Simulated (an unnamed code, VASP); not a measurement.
# Si4Ge: VASP beside the unnamed code

INCAR

```
PREC = Accurate
ENCUT = 500
EDIFF = 1E-7
ISMEAR = 0
SIGMA = 0.2
LREAL = False
LASPH = True
NELM = 120
ALGO = Normal
ISIF = 3
LWAVE = False
LCHARG = False
GGA = PE
IBRION = 2
NSW = 36
EDIFFG = -0.08
GGA_COMPAT = False
NELMIN = 4
```

KPOINTS

```
regular mesh
0
Gamma
  3 3 5
```

File POSCAR:

```
Si4Ge
1.0
    3.2965948400     -3.9534215300      0.0000000000
    3.2965948400      3.9534215300      0.0000000000
    0.0000000000      0.0000000000      3.0039628900
Si Ge
4 1
Direct
    0.7327440800      0.2672559200      0.5000000000
    0.2835574700      0.2835574700      0.0000000000
    0.7164425300      0.7164425300      0.0000000000
    0.2672559200      0.7327440800      0.5000000000
    0.5000000000      0.5000000000      0.5000000000
```

Input for the unnamed code:

```yaml
crystal:
  lattice:
    - [3.29659484, -3.95342153, 0.0]
    - [3.29659484, 3.95342153, 0.0]
    - [0.0, 0.0, 3.00396289]
  atoms:
    - { symbol: Si, position: [0.73274408, 0.26725592, 0.5] }
    - { symbol: Si, position: [0.28355747, 0.28355747, 0.0] }
    - { symbol: Si, position: [0.71644253, 0.71644253, 0.0] }
    - { symbol: Si, position: [0.26725592, 0.73274408, 0.5] }
    - { symbol: Ge, position: [0.5, 0.5, 0.5] }
basis:
  ecutwfc: 420
kpoints:
  mp_grid: { grid: [3, 3, 5] }
hamiltonian:
  xc: pbe
scf:
  occupations: { method: gaussian, width: 0.2 }
  lower_state_search: "off"
output:
  forces: true
  stress: true
  eigenvalues: true
relax:
  adjacent_minimum: "off"
  f_tol: 0.08
  max_steps: 16
  cell: { stress_tol: 0.8 }
```

Change from the starting cell: species swapped into the FeCl4 type (Cmmm, No. 65).

Alike in both runs: task relaxation of cell and atoms; functional PBE; k mesh 3 × 3 × 5; occupations gaussian, width 0.2 eV; no spin polarisation.

|  | VASP | unnamed code |
| --- | --- | --- |
| version | VASP 6.6.1 | unnamed code |
| potentials or method | VASP PAW PBE potentials, release 64 (Si, Ge_d), cutoff 500 eV | scalar-relativistic, plane waves, PAW |
| valence electrons in the cell | 30 | 30 |

|  | VASP | unnamed code | unnamed code less VASP |
| --- | --- | --- | --- |
| gap on the k mesh at the Fermi level, each at its own relaxed structure (eV) | none | none | - |
| relaxed volume (Å³/atom) | 18.20 | 17.78 | -0.420 |
| relaxed cell length with the largest relative difference (Å) | 3.249 | 2.946 | -0.3030 |

A gap of «none» marks a metal or a gap that the smearing closes. One of these differences is far larger than is usual between the two programs; its cause wasn't traced.

The k mesh is coarse, so the values compare programs but aren't converged. Noted on VASP's run: the volume moved by over 15 %.

Time and hardware:

|  | VASP | unnamed code |
| --- | --- | --- |
| wall time | not given | 6.5 s |
| run on | 1 core | 1 thread |
| processor | Intel Xeon 6975P-C (Granite Rapids) | AMD EPYC 9R45 (Zen 5) |
| launch command | `mpirun -np 1 vasp_std > vasp.out` | `dft run input.yaml --threads 1 --pin off --max-ram 2560MiB --backend cpu --events-out ev --progress --plain --runs-dir out` |

Each run was timed once on a shared host, so it is rough. The unnamed code's time covers its whole relaxation, of 12 steps. The unnamed code was a development build.
